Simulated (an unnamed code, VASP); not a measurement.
# Two plane-wave programs on CdTe

INCAR

```
SYSTEM = CdTe
  ALGO = Normal
  EDIFF = 1E-6
  EDIFFG = -0.005
  ENCUT = 600
  GGA = PS
  IBRION = 2
  ISIF = 3
  ISMEAR = -1
  LASPH = .True.
  LCHARG = .False.
  LREAL = .False.
  LWAVE = .False.
  NELM = 100
  NSW = 60
  PREC = Accurate
  SIGMA = 0.05
```

KPOINTS

```
k-points
0
Gamma
  13 13 13
  0 0 0
```

The input POSCAR:

```
CdTe
1.0
    3.3465029723      0.0000000000      0.0000000000
    0.0000000000      3.3465029723      0.0000000000
    0.0000000000      0.0000000000      3.3465029723
Cd Te
1 1
Direct
    0.0000000000      0.0000000000      0.0000000000
    0.5000000000      0.5000000000      0.5000000000
```

Input for the unnamed code:

```yaml
crystal:
  lattice:
    - [3.3465029723, 0.0, 0.0]
    - [0.0, 3.3465029723, 0.0]
    - [0.0, 0.0, 3.3465029723]
  atoms:
    - { symbol: Cd, position: [0.0, 0.0, 0.0] }
    - { symbol: Te, position: [0.5, 0.5, 0.5] }
kpoints:
  mp_grid: { grid: [13, 13, 13] }
scf:
  occupations: { method: fermi_dirac, width: 0.05 }
hamiltonian:
  xc: pbesol
  pseudopotentials: { kind: paw }
output:
  forces: true
  stress: true
relax:
  f_tol: 0.005
  max_steps: 40
  cell: {}
```

Alike in both runs: task relaxation of cell and atoms; functional PBEsol; k mesh 13 × 13 × 13; occupations fermi-dirac, width 0.05 eV; no spin polarisation.

|  | VASP | unnamed code |
| --- | --- | --- |
| version | VASP 6.6.1 | unnamed code |
| potentials or method | VASP PAW PBE potentials, release 64 (Cd, Te) | PAW with the unnamed code's default frozen-core files, scalar-relativistic |
| plane-wave cutoff (eV) | 600 | 420 |
| valence electrons in the cell | 18 | 36 |

```csv
,VASP,unnamed code,unnamed code less VASP
relaxed volume (Å³/atom),25.45,25.34,-0.107
relaxed cell length with the largest relative difference (Å),3.706,3.701,-0.0052
```

VASP's potentials were made for PBE, not for PBEsol. VASP's potentials hold 18 valence electrons a cell and the unnamed code's 36, so a difference there can come from the potentials and not from the codes.

Neither program's run includes spin-orbit coupling. Noted on VASP's run: the volume moved by over 15 %.

How long it took:

- unnamed code: 26 s of wall time on 1 thread of an Arm Neoverse V2, started by `dft run input.yaml --threads 1 --pin off --max-ram 2048MiB --backend cpu --events-out ev --progress --plain --runs-dir out`.

Each run was timed once on a shared host, so it is rough. The unnamed code's time covers its whole relaxation, of 9 steps. The unnamed code was a development build. These times show the scale of the cost.
